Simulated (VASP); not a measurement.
# Ge4N3 (P-43m) in VASP: single point with PBE

Aim: the single point of Ge4N3 with PBE.

Program: VASP 6.6.1. These are calculated values, not measurements. Logs are shortened: lines on timing, memory, paths and dates and some standing lists are left out, and cuts for length are marked.

## 1. The cell of the first run

Symmetry: P-43m, No. 215, cubic system. Conventional cell: a = 4.529 Å, b = 4.529 Å, c = 4.529 Å, α = 90.00°, β = 90.00°, γ = 90.00°. Ge (site symmetry 3m) has 3 N at 2.05 Å within 2.7 Å. N (site symmetry -42m) has 4 Ge at 2.05 Å within 2.7 Å.

The cell was generated, and may not be a known phase.

## 2. Single point, PBE

Input file INCAR:

```
PREC = Accurate ; ENCUT = 600
EDIFF = 1E-6 ; ISMEAR = 0
SIGMA = 0.1 ; LREAL = F
LASPH = T ; NELM = 120
ALGO = Normal ; ISIF = 2
LWAVE = F ; LCHARG = F
GGA = PE ; NBANDS = 44
GGA_COMPAT = F
```

Input file KPOINTS:

```
Automatic mesh
0
Gamma
  4 4 4
```

Input file POSCAR:

```
Ge4N3
1.0
    4.5294727680      0.0000000000      0.0000000000
    0.0000000000      4.5294727680      0.0000000000
    0.0000000000      0.0000000000      4.5294727680
Ge N
4 3
Direct
    0.7214644738      0.2785355262      0.2785355262
    0.2785355262      0.7214644738      0.2785355262
    0.2785355262      0.2785355262      0.7214644738
    0.7214644738      0.7214644738      0.7214644738
    0.0000000000      0.0000000000      0.5000000000
    0.5000000000      0.0000000000      0.0000000000
    0.0000000000      0.5000000000      0.0000000000
```

Potentials or basis: VASP PAW PBE potentials, release 64 (Ge_d, N).

On the command line:

```sh
$ cat potpaw_PBE.64/Ge_d/POTCAR potpaw_PBE.64/N/POTCAR > POTCAR
$ mpirun -np 1 vasp_std > vasp.out
```

OUTCAR:

```text
PREC = Accurate
   ENCUT = 600
   EDIFF = 1E-6
   ISMEAR = 0
   LREAL = F
   LASPH = T
   NELM = 120
   ISIF = 2
   GGA = PE

 ion  position               nearest neighbor table
   1  0.721  0.279  0.279-   5 2.05   6 2.05   7 2.05   2 2.84   3 2.84   4 2.84
   2  0.279  0.721  0.279-   5 2.05   6 2.05   7 2.05   1 2.84   3 2.84   4 2.84
   3  0.279  0.279  0.721-   5 2.05   6 2.05   7 2.05   1 2.84   2 2.84   4 2.84
   4  0.721  0.721  0.721-   5 2.05   6 2.05   7 2.05   1 2.84   2 2.84   3 2.84
   5  0.000  0.000  0.500-   1 2.05   2 2.05   3 2.05   4 2.05
   6  0.500  0.000  0.000-   1 2.05   2 2.05   3 2.05   4 2.05
   7  0.000  0.500  0.000-   1 2.05   2 2.05   3 2.05   4 2.05

  LATTYP: Found a simple cubic cell.
 ALAT       =     4.5294727680

  Lattice vectors:

 A1 = (   4.5294727680,   0.0000000000,   0.0000000000)
 A2 = (   0.0000000000,   4.5294727680,   0.0000000000)
 A3 = (   0.0000000000,   0.0000000000,   4.5294727680)

Analysis of symmetry for initial positions (statically):
=====================================================================
 Subroutine PRICEL returns:
 Original cell was already a primitive cell.

 Routine SETGRP: Setting up the symmetry group for a
 simple cubic supercell.

 Subroutine GETGRP returns: Found 24 space group operations
 (whereof 24 operations were pure point group operations)
 out of a pool of 48 trial point group operations.

The static configuration has the point symmetry T_d .

Analysis of symmetry for dynamics (positions and initial velocities):
=====================================================================
 Subroutine PRICEL returns:
 Original cell was already a primitive cell.

 Routine SETGRP: Setting up the symmetry group for a
 simple cubic supercell.

 Subroutine GETGRP returns: Found 24 space group operations
 (whereof 24 operations were pure point group operations)
 out of a pool of 48 trial point group operations.

The dynamic configuration has the point symmetry T_d .

 Subroutine INISYM returns: Found 24 space group operations
 (whereof 24 operations are pure point group operations),
 and found     1 'primitive' translations

----------------------------------------------------------------------------------------

                                     Primitive cell

  volume of cell :      92.9272

  direct lattice vectors                    reciprocal lattice vectors
     4.529472768  0.000000000  0.000000000     0.220776247  0.000000000  0.000000000
     0.000000000  4.529472768  0.000000000     0.000000000  0.220776247  0.000000000
     0.000000000  0.000000000  4.529472768     0.000000000  0.000000000  0.220776247
[... 86 lines left out ...]
   ISYM   =      2    0-nonsym 1-usesym 2-fastsym
   POTIM  = 0.5000    time-step for ionic-motion
   TEBEG  =    0.0;   TEEND  =   0.0 temperature during run
   PSTRESS=    0.0 pullay stress
   NELECT =      71.0000    total number of electrons
   NUPDOWN=      -1.0000    fix difference up-down
   EMIN   =  10.00;   EMAX   =-10.00  energy-range for DOS
   EFERMI =   0.00;   METHOD = LEGACY
   ISMEAR =     0;   SIGMA  =   0.10  broadening in eV -4-tet -1-fermi 0-gaus
   EFERMI_NEDOS =   21; number of points for ismear=-14 and -15
   IALGO  =     38    algorithm
   IMIX   =      4    mixing-type and parameters
     AMIX     =   0.40;   BMIX     =  1.00
     AMIX_MAG =   1.60;   BMIX_MAG =  1.00
  volume/ion in A,a.u.               =      13.28        89.59
  Fermi-wavevector in a.u.,A,eV,Ry     =   1.496626  2.828213 30.475546  2.239889
  Thomas-Fermi vector in A             =   2.608618
   LORBIT       =      0    0 simple, 1 ext, 2 COOP (PROOUT), +10 PAW based schemes
   GGA     = PE    functional components
   LHFCALC =     F    Hartree Fock is set to
   AEXX    =    0.0000 exact exchange contribution
   IVDW    =     0    specifies the selected vdW correction
   LEPSILON=     F    determine dielectric tensor
   LRPA    =     F    only Hartree local field effects (RPA)
 non-spin polarized calculation
 Gauss-broadening in eV      SIGMA  =   0.10
  energy-cutoff  :      600.00
  volume of cell :       92.93
 maximum number of plane-waves:      3136
   NGX = 19   NGY = 19   NGZ = 19

 number of electron      70.9999963 magnetization

 Free energy of the ion-electron system (eV)
  ---------------------------------------------------
  ext. energy  EPLUGINS =         0.00000000
  ---------------------------------------------------
  free energy    TOTEN  =       -40.91938237 eV

  energy without entropy =      -40.89578903  energy(sigma->0) =      -40.90758570

 E-fermi :   7.0494     XC(G=0): -11.5018

 val. band max:        7.0430365202   @ k =   0.2500   0.2500   0.2500
 cond. band min:       7.0885920608   @ k =   0.2500   0.0000   0.0000
 fundamental gap:      0.0455555405
 Fermi energy:         7.0493669394

 k-point     1 :       0.0000    0.0000    0.0000
  band No.  band energies     occupation
      1     -17.9258      2.00000
      2     -17.9258      2.00000
      3     -17.8545      2.00000
      4     -17.8326      2.00000
      5     -17.8326      2.00000
      6     -17.8326      2.00000
[... 459 lines left out ...]
     43      13.9717      0.00000
     44      13.9718      0.00000

------------------------ aborting loop because EDIFF is reached ----------------------------------------

  FORCE on cell =-STRESS in cart. coord.  units (eV):
  Direction    XX          YY          ZZ          XY          YZ          ZX
  --------------------------------------------------------------------------------------
  -------------------------------------------------------------------------------------
  Total        0.0810600      0.0810600      0.0810600     -0.0000000      0.0000000     -0.0000000
  in kB        1.3975723      1.3975723      1.3975723     -0.0000000      0.0000000     -0.0000000
  external PRESSURE =       1.3975723 kB  Pullay stress =       0.0000000 kB

 VOLUME and BASIS-vectors are now :
 -----------------------------------------------------------------------------
  energy-cutoff  :      600.00
  volume of cell :       92.93
      direct lattice vectors                 reciprocal lattice vectors
     4.529472768  0.000000000  0.000000000     0.220776247  0.000000000  0.000000000
     0.000000000  4.529472768  0.000000000     0.000000000  0.220776247  0.000000000
     0.000000000  0.000000000  4.529472768     0.000000000  0.000000000  0.220776247

 POSITION                                       TOTAL-FORCE (eV/Angst)
 -----------------------------------------------------------------------------------
      3.26785      1.26162      1.26162         0.148141     -0.148141     -0.148141
      1.26162      3.26785      1.26162        -0.148141      0.148141     -0.148141
      1.26162      1.26162      3.26785        -0.148141     -0.148141      0.148141
      3.26785      3.26785      3.26785         0.148141      0.148141      0.148141
      0.00000      0.00000      2.26474        -0.000000      0.000000      0.000000
      2.26474      0.00000      0.00000        -0.000000      0.000000     -0.000000
      0.00000      2.26474      0.00000        -0.000000      0.000000     -0.000000
 -----------------------------------------------------------------------------------
    total drift:                               -0.000000     -0.000000     -0.000000

  FREE ENERGIE OF THE ION-ELECTRON SYSTEM (eV)
  ---------------------------------------------------
  free  energy   TOTEN  =       -40.9193823740 eV

  energy  without entropy=      -40.8957890267  energy(sigma->0) =      -40.90758570
```

It took 54 s on 1 thread of Intel Xeon 8481C, shared host; peak memory 0.21 GiB.

Results:

* Free energy: -40.9194 eV
* Pressure: 0.1 GPa
* Largest force: 0.257 eV/Å
* Band gap on the k mesh: zero (an odd number of electrons rules out a gap without spin polarisation)

Forces on the atoms (eV/Å):
```
Ge   0.148 -0.148 -0.148
Ge  -0.148  0.148 -0.148
Ge  -0.148 -0.148  0.148
Ge   0.148  0.148  0.148
N    0.000  0.000  0.000
N    0.000  0.000  0.000
N    0.000  0.000  0.000
```

Caveat: an odd number of electrons without spin polarisation forces a metal; a magnetic or distorted state may lie lower.

The gap in the log of VASP goes by the Fermi energy; the results here count the filled bands.